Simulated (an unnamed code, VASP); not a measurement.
## HgH3: VASP beside the unnamed code

```
Hg H
1.0
     2.84652    0.00000    0.00000
    -1.42326    2.46516    0.00000
     0.00000    0.00000    8.98161
Hg H
1 3
Direct
  0.00000 0.00000 0.00000
  0.00000 0.00000 0.50000
  0.66667 0.33333 0.25576
  0.66667 0.33333 0.74424
```

Change from the starting cell: species swapped into the Tb3Pr type (P-6m2, No. 187).

Alike in both runs: task relaxation of cell and atoms; functional PBE; k mesh 6 × 6 × 2; occupations gaussian, width 0.1 eV; no spin polarisation.

|  | VASP | unnamed code |
| --- | --- | --- |
| version | VASP 6.6.1 | unnamed code |
| potentials or method | VASP PAW PBE potentials, release 64 (Hg_sv_GW, H), cutoff 550 eV | scalar-relativistic, plane waves, PAW |
| valence electrons in the cell | 23 | 23 |

The unnamed code gave:

```
gap on the k mesh at the Fermi level, each at its own relaxed structure (eV)  : none
relaxed volume (Å³/atom)                                                      : 20.61
relaxed length of the cell vector where the two differ most in proportion (Å) : 5.083
```

**Question.** Estimate VASP's values.

**Answer.** gap on the k mesh at the Fermi level, each at its own relaxed structure (eV): none; relaxed volume (Å³/atom): 9.87; relaxed length of the cell vector where the two differ most in proportion (Å): 3.047.

A gap of «none» marks a metal or a gap that the smearing closes. One of these differences is far larger than is usual between the two programs; its cause wasn't traced.

The k mesh is coarse, so the values compare programs but aren't converged. Spin-orbit coupling is off throughout. Noted on VASP's run: the volume moved by over 15 %.

Time and hardware:

- unnamed code: 37 s of wall time on 1 thread of an Intel Xeon Platinum 8488C (Sapphire Rapids), started by `dft run input.yaml --threads 1 --pin off --max-ram 2560MiB --backend cpu --events-out ev --progress --plain --runs-dir out`.

Each time is that of a single run on a shared host, so it is rough. The unnamed code's time covers its whole relaxation, of 42 steps. The unnamed code was a development build. These times show the scale of the cost.
